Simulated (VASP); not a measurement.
# Ir4O in VASP: notebook, part 2 of 2

VASP 6.6.1. The steps go on from the part before.

### 3 Relaxation of the atoms, PBE

File INCAR:

```
ALGO = Normal ; DIPOL = 0.5 0.5 0.350
EDIFF = 1E-6 ; EDIFFG = -0.025
ENCUT = 520 ; GGA = PE
IBRION = 2 ; IDIPOL = 3
ISIF = 2 ; ISMEAR = 0
LASPH = T ; LCHARG = F
LDIPOL = T ; LREAL = F
LWAVE = F ; NELM = 80
NSW = 36 ; PREC = Accurate
SIGMA = 0.1
```

File KPOINTS:

```
k-points
0
Gamma
  10 7 1
```

File POSCAR:

```
Ir4O
1.0
    2.7367600872      0.0000000000      0.0000000000
    0.0000000000      3.8703632323      0.0000000000
    0.0000000000      0.0000000000     19.4599433730
Ir O
4 1
Selective dynamics
Direct
    0.5000000000      0.5000000000      0.2055504440  F F F
    0.0000000000      0.0000000000      0.2758682254  F F F
    0.5000000000      0.5000000000      0.3454282605  F F F
    0.0000000000      0.0000000000      0.4090424736  F F F
    0.0000000000      0.0000000000      0.5159287044  F F T
```

Potentials or basis: VASP PAW PBE potentials, release 64 (Ir, O).

Launch:

```sh
> cat potpaw_PBE.64/Ir/POTCAR potpaw_PBE.64/O/POTCAR > POTCAR
> mpirun -np 1 vasp_std > vasp.out
```

OUTCAR:

```text
EDIFF = 1E-6
   EDIFFG = -0.025
   ENCUT = 520
   GGA = PE
   IBRION = 2
   ISIF = 2
   ISMEAR = 0
   LASPH = T
   LREAL = F
   NELM = 80
   NSW = 36
   PREC = Accurate

 ion  position               nearest neighbor table
   1  0.500  0.500  0.206-   3 2.72   2 2.74   2 2.74   2 2.74   2 2.74
   2  0.000  0.000  0.276-   4 2.59   3 2.73   3 2.73   3 2.73   3 2.73   1 2.74   1 2.74   1 2.74
                             1 2.74
   3  0.500  0.500  0.345-   4 2.67   4 2.67   4 2.67   4 2.67   1 2.72   2 2.73   2 2.73   2 2.73
                             2 2.73
   4  0.000  0.000  0.409-   5 2.08   2 2.59   3 2.67   3 2.67   3 2.67   3 2.67
   5  0.000  0.000  0.516-   4 2.08

  LATTYP: Found a simple orthorhombic cell.
 ALAT       =     2.7367600872
 B/A-ratio  =     1.4142135624
 C/A-ratio  =     7.1105770155

  Lattice vectors:

 A1 = (   2.7367600872,   0.0000000000,   0.0000000000)
 A2 = (   0.0000000000,   3.8703632323,   0.0000000000)
 A3 = (   0.0000000000,   0.0000000000,  19.4599433730)

Analysis of symmetry for initial positions (statically):
=====================================================================
 Subroutine PRICEL returns:
 Original cell was already a primitive cell.

 Routine SETGRP: Setting up the symmetry group for a
 simple orthorhombic supercell.

 Subroutine GETGRP returns: Found  4 space group operations
 (whereof  4 operations were pure point group operations)
 out of a pool of  8 trial point group operations.

The static configuration has the point symmetry C_2v.

Analysis of symmetry for dynamics (positions and initial velocities):
=====================================================================
 Subroutine PRICEL returns:
 Original cell was already a primitive cell.

 Routine SETGRP: Setting up the symmetry group for a
 simple orthorhombic supercell.

 Subroutine GETGRP returns: Found  4 space group operations
 (whereof  4 operations were pure point group operations)
 out of a pool of  8 trial point group operations.

The dynamic configuration has the point symmetry C_2v.

Analysis of constrained symmetry for selective dynamics:
=====================================================================
 Subroutine PRICEL returns:
 Original cell was already a primitive cell.

 Routine SETGRP: Setting up the symmetry group for a
 simple orthorhombic supercell.

 Subroutine GETGRP returns: Found  4 space group operations
 (whereof  4 operations were pure point group operations)
 out of a pool of  8 trial point group operations.

The constrained configuration has the point symmetry C_2v.

 Subroutine INISYM returns: Found  4 space group operations
 (whereof  4 operations are pure point group operations),
 and found     1 'primitive' translations

----------------------------------------------------------------------------------------

                                     Primitive cell

  volume of cell :     206.1247

[... 75 lines left out ...]
   k-points           NKPTS =     24   k-points in BZ     NKDIM =     24   number of bands    NBANDS=     25
   number of dos      NEDOS =    301   number of ions     NIONS =      5
   total plane-waves  NPLWV =  90000
   dimension x,y,z NGX =    20 NGY =   30 NGZ =  150
   dimension x,y,z NGXF=    40 NGYF=   60 NGZF=  300
   ions per type =               4   1
   NGX,Y,Z   is equivalent  to a cutoff of  12.15, 12.89, 12.81 a.u.
   NGXF,Y,Z  is equivalent  to a cutoff of  24.30, 25.77, 25.63 a.u.
 SYSTEM =  unknown system
   PREC   = accura    normal or accurate (medium, high low for compatibility)
   ISTART =      0    job   : 0-new  1-cont  2-samecut
   ICHARG =      2    charge: 1-file 2-atom 10-const
   ISPIN  =      1    spin polarized calculation?
   LNONCOLLINEAR =      F non collinear calculations
   LSORBIT =      F    spin-orbit coupling
   LASPH  =      T    aspherical Exc in radial PAW
   ENCUT  =  520.0 eV  38.22 Ry    6.18 a.u.   5.09  7.20 36.18*2*pi/ulx,y,z
   NELM   =     80;   NELMIN=  2; NELMDL= -5     # of ELM steps
   EDIFF  = 0.1E-05   stopping-criterion for ELM
   LREAL  =      F    real-space projection
   EDIFFG = -.3E-01   stopping-criterion for IOM
   NSW    =     36    number of steps for IOM
   IBRION =      2    ionic relax: 0-MD 1-quasi-New 2-CG
   NFREE  =      1    steps in history (QN), initial steepest desc. (CG)
   ISIF   =      2    stress and relaxation
   ISYM   =      2    0-nonsym 1-usesym 2-fastsym
   POTIM  = 0.5000    time-step for ionic-motion
   TEBEG  =    0.0;   TEEND  =   0.0 temperature during run
   PSTRESS=    0.0 pullay stress
   NELECT =      42.0000    total number of electrons
   NUPDOWN=      -1.0000    fix difference up-down
   EMIN   =  10.00;   EMAX   =-10.00  energy-range for DOS
   EFERMI =   0.00;   METHOD = LEGACY
   ISMEAR =     0;   SIGMA  =   0.10  broadening in eV -4-tet -1-fermi 0-gaus
   EFERMI_NEDOS =   21; number of points for ismear=-14 and -15
   IALGO  =     38    algorithm
   IMIX   =      4    mixing-type and parameters
     AMIX     =   0.40;   BMIX     =  1.00
     AMIX_MAG =   1.60;   BMIX_MAG =  1.00
  volume/ion in A,a.u.               =      41.22       278.20
  Fermi-wavevector in a.u.,A,eV,Ry     =   0.963344  1.820456 12.626629  0.928031
  Thomas-Fermi vector in A             =   2.092881
   LORBIT       =      0    0 simple, 1 ext, 2 COOP (PROOUT), +10 PAW based schemes
   GGA     = PE    functional components
   LHFCALC =     F    Hartree Fock is set to
   AEXX    =    0.0000 exact exchange contribution
   IVDW    =     0    specifies the selected vdW correction
   LEPSILON=     F    determine dielectric tensor
   LRPA    =     F    only Hartree local field effects (RPA)
 conjugate gradient relaxation of ions
 non-spin polarized calculation
 Gauss-broadening in eV      SIGMA  =   0.10
  energy-cutoff  :      520.00
  volume of cell :      206.12
 maximum number of plane-waves:      5602
   NGX = 11   NGY = 15   NGZ = 73

 dipolmoment           0.000000      0.000000     -0.113264 electrons x Angstroem

--------------------------------------- Ionic step        1  -------------------------------------------

 number of electron      41.9999999 magnetization

 Free energy of the ion-electron system (eV)
  ---------------------------------------------------
  ext. energy  EPLUGINS =         0.00000000
  ---------------------------------------------------
  free energy    TOTEN  =       -36.58934072 eV

  energy without entropy =      -36.54424786  energy(sigma->0) =      -36.56679429

------------------------ aborting loop because EDIFF is reached ----------------------------------------

  FORCE on cell =-STRESS in cart. coord.  units (eV):
  Direction    XX          YY          ZZ          XY          YZ          ZX
  --------------------------------------------------------------------------------------
  -------------------------------------------------------------------------------------
  Total       -5.6736890     -3.7866778    -10.5496726      0.0000000      0.0000000      0.0000000
  in kB      -44.1007610    -29.4332967    -82.0010739      0.0000000      0.0000000      0.0000000
  external PRESSURE =     -51.8450439 kB  Pullay stress =       0.0000000 kB
[... 221 lines left out ...]
--------------------------------------- Ionic step        7  -------------------------------------------

 number of electron      41.9999997 magnetization

 dipolmoment           0.000000      0.000000      0.137060 electrons x Angstroem

 Free energy of the ion-electron system (eV)
  ---------------------------------------------------
  ext. energy  EPLUGINS =         0.00000000
  ---------------------------------------------------
  free energy    TOTEN  =       -37.82544038 eV

  energy without entropy =      -37.78702253  energy(sigma->0) =      -37.80623146

 E-fermi :  -1.3036     XC(G=0):  -5.3738

 val. band max:       -1.3337512617   @ k =   0.1000   0.2857   0.0000
 cond. band min:      -1.2999183370   @ k =   0.1000   0.1429   0.0000
 fundamental gap:      0.0338329247
 Fermi energy:        -1.3036063623

 k-point     1 :       0.0000    0.0000    0.0000
  band No.  band energies     occupation
      1     -20.0059      2.00000
      2     -10.9403      2.00000
      3      -8.3773      2.00000
      4      -8.1271      2.00000
      5      -7.8836      2.00000
      6      -6.7994      2.00000
[... 661 lines left out ...]
     24       0.8994      0.00000
     25       1.1373      0.00000

------------------------ aborting loop because EDIFF is reached ----------------------------------------

 vacuum level on the upper side and lower side of the slab       (xc-potential included)         1.094        -1.159

  FORCE on cell =-STRESS in cart. coord.  units (eV):
  Direction    XX          YY          ZZ          XY          YZ          ZX
  --------------------------------------------------------------------------------------
  -------------------------------------------------------------------------------------
  Total       -3.9817395     -3.5727413      2.0186287      0.0000000      0.0000000      0.0000000
  in kB      -30.9494830    -27.7703998     15.6905076      0.0000000      0.0000000      0.0000000
  external PRESSURE =     -14.3431251 kB  Pullay stress =       0.0000000 kB
[... 20 lines left out ...]
  FREE ENERGIE OF THE ION-ELECTRON SYSTEM (eV)
  ---------------------------------------------------
  free  energy   TOTEN  =       -37.8254403798 eV

  energy  without entropy=      -37.7870225348  energy(sigma->0) =      -37.80623146

 reached required accuracy - stopping structural energy minimisation

 vacuum level on the upper side and lower side of the slab         5.966         3.636
```

Wall time 29 min (1 thread of Intel Xeon 8259CL, shared host); peak memory 0.36 GiB.

What came out:

```yaml
Free_energy: -37.8254 eV
Energy_gained_by_relaxing: 247.2 meV/atom
Ionic_steps: 7
Band_gap_on_the_k_mesh: zero (bands 21 and 22 overlap by 1.03 eV)
```

The path:
```tsv
step	energy change (eV)	largest force on free atoms (eV/Å)	pressure (GPa)
1	0.0000	5.3428	-5.18
2	-1.1432	2.4272	-2.81
3	-1.2318	0.6184	-1.11
4	-1.2359	0.1309	-1.50
5	-1.2359	0.1422	-1.36
6	-1.2358	0.1635	-1.51
7	-1.2361	0.0007	-1.43
```

Final structure:
```yaml
crystal:
  lattice:
    - [2.73676, 0.00000, 0.00000]
    - [0.00000, 3.87036, 0.00000]
    - [0.00000, 0.00000, 19.45994]
  atoms:
    - { symbol: Ir, position: [0.50000, 0.50000, 0.20555] }
    - { symbol: Ir, position: [0.00000, 0.00000, 0.27587] }
    - { symbol: Ir, position: [0.50000, 0.50000, 0.34543] }
    - { symbol: Ir, position: [0.00000, 0.00000, 0.40904] }
    - { symbol: O, position: [0.00000, 0.00000, 0.49902] }
```

Levels at points of the mesh, in eV from the Fermi level:
| k point | band 17 | band 18 | band 19 | band 20 | band 21 | band 22 | band 23 | band 24 | band 25 |
| --- | --- | --- | --- | --- | --- | --- | --- | --- | --- |
| (0.00, 0.00, 0.00) | -1.77 | -1.64 | -1.30 | -0.93 | 0.01 | 0.11 | 0.11 | 0.40 | 0.91 |
| (0.50, 0.00, 0.00) | -0.42 | -0.06 | 0.27 | 0.32 | 0.61 | 1.04 | 1.13 | 1.78 | 2.79 |

Caveat: spin-orbit coupling is left out, which moves the levels of the heavy elements.

### 4 Single point, PBE

File INCAR:

```
PREC = Accurate
ENCUT = 520
EDIFF = 1E-6
ISMEAR = 0
SIGMA = 0.1
LREAL = False
LASPH = True
NELM = 80
ALGO = Normal
ISIF = 2
LWAVE = False
LCHARG = False
LDIPOL = True
IDIPOL = 3
DIPOL = 0.5 0.5 0.337
GGA = PE
NBANDS = 29
```

File KPOINTS:

```
regular mesh
0
Gamma
  10 7 1
```

File POSCAR:

```
Ir4O
1.0
    2.7367600872      0.0000000000      0.0000000000
    0.0000000000      3.8703632323      0.0000000000
    0.0000000000      0.0000000000     19.4599433740
Ir O
4 1
Direct
    0.5000000000      0.5000000000      0.2055504440
    0.0000000000      0.0000000000      0.2758682253
    0.5000000000      0.5000000000      0.3454282602
    0.0000000000      0.0000000000      0.4090424736
    0.5000000000      0.5000000000      0.4477740893
```

Launch:

```sh
> cat potpaw_PBE.64/Ir/POTCAR potpaw_PBE.64/O/POTCAR > POTCAR
> mpirun -np 1 vasp_std > vasp.out
```

Run time: 2.1 min. Hardware: 1 thread of AMD EPYC 9R45 (Zen 5), shared host; peak memory 0.33 GiB.

It converged, with:

| Quantity | Value |
| --- | --- |
| Free energy | -36.8973 eV |
| Largest force | 2.172 eV/Å |
| Band gap on the k mesh | zero (bands 21 and 22 overlap by 1.04 eV) |

Forces on the atoms (eV/Å):
```
Ir   0.000  0.000  1.447
Ir   0.000  0.000 -2.172
Ir   0.000  0.000 -0.035
Ir   0.000  0.000  0.591
O    0.000  0.000  0.168
```

Levels at points of the mesh, in eV from the Fermi level:
```tsv
k point	band 17	band 18	band 19	band 20	band 21	band 22	band 23	band 24	band 25	band 26
(0.00, 0.00, 0.00)	-1.79	-1.60	-1.25	-0.82	-0.49	0.11	0.59	0.70	0.77	1.16
(0.50, 0.00, 0.00)	-0.71	-0.15	0.02	0.25	0.44	0.70	0.98	1.31	2.76	2.91
```

Caveat: spin-orbit coupling is left out, which moves the levels of the heavy elements.

### 5 Single point, PBE

File INCAR:

```
SYSTEM = Ir4O
ALGO     = Normal         ! electronic algorithm
DIPOL    = 0.5 0.5 0.347
EDIFF    = 1E-6           ! SCF threshold, eV
ENCUT    = 520            ! plane-wave cutoff, eV
GGA      = PE             ! functional
GGA_COMPAT= .False.      
IDIPOL   = 3            
ISIF     = 2              ! what is computed and relaxed
ISMEAR   = 0              ! smearing method
LASPH    = .True.         ! aspherical terms in the spheres
LCHARG   = .False.        ! write CHGCAR
LDIPOL   = .True.       
LREAL    = .False.        ! projectors in reciprocal space
LWAVE    = .False.        ! write WAVECAR
NBANDS   = 29             ! bands
NELM     = 120            ! most SCF steps
NELMDL   = -8           
PREC     = Accurate       ! precision mode
SIGMA    = 0.1            ! smearing width, eV
```

File KPOINTS:

```
Automatic mesh
0
Gamma
  10 7 1
  0.5 0.5 0
```

Edit POSCAR of step 4 so:

```diff
@@ -12,2 +12,2 @@
     0.0000000000      0.0000000000      0.4090424736
-    0.5000000000      0.5000000000      0.4477740893
+    0.0000000000      0.0000000000      0.4981611838
```

Launch:

```sh
> cat potpaw_PBE.64/Ir/POTCAR potpaw_PBE.64/O/POTCAR > POTCAR
> mpirun -np 1 vasp_std > vasp.out
```

It took 8.2 min on 1 thread of Intel Xeon 8481C, shared host; peak memory 0.34 GiB.

It converged, with:

* Free energy: -37.8109 eV
* Largest force: 2.289 eV/Å
* Band gap on the k mesh: zero (bands 21 and 22 overlap by 0.76 eV)

Forces in eV/Å, atoms in the order of the input:
```
Ir   0.000  0.000  0.969
Ir   0.000  0.000 -2.289
Ir   0.000  0.000  0.026
Ir   0.000  0.000  0.553
O    0.000  0.000  0.742
```

Levels at points of the mesh, in eV from the Fermi level:
```csv
k point,band 18,band 19,band 20,band 21,band 22,band 23,band 24,band 25
"(0.05, 0.07, 0.00)",-1.36,-1.29,-0.90,-0.15,0.07,0.21,0.54,0.87
```

Caveat: spin-orbit coupling is left out, which moves the levels of the heavy elements.

### 6 The runs side by side

| task | cell | k mesh | atoms held fixed (from 0) | atoms held along some axes (from 0) | gap on the mesh (eV) | largest force (eV/Å) |
| --- | --- | --- | --- | --- | --- | --- |
| relaxation of the atoms | atoms relaxed, atomic positions A | 10 × 7 × 1 | [0, 1, 2, 3] | atom 4 along a and b | none | - |
| relaxation of the atoms | atoms relaxed, atomic positions B | 10 × 7 × 1 | [0, 1, 2, 3] | atom 4 along a and b | none | - |
| single point | as given, atomic positions C | 10 × 7 × 1 | - | - | none | 2.17 |
| single point | as given, atomic positions D | 10 × 7 × 1, shifted | - | - | none | 2.29 |

Alike in all rows: level PBE; potentials or basis VASP PAW PBE potentials, release 64 (Ir, O); no spin polarisation; cutoff (eV) 520; smearing gaussian 0.1 eV.

Caveats: spin-orbit coupling is left out, which moves the levels of the heavy elements.

Total energies depend on the potentials used, so only differences within one code and one set of settings carry meaning.

The gap in the log of VASP goes by the Fermi energy; the results here count the filled bands.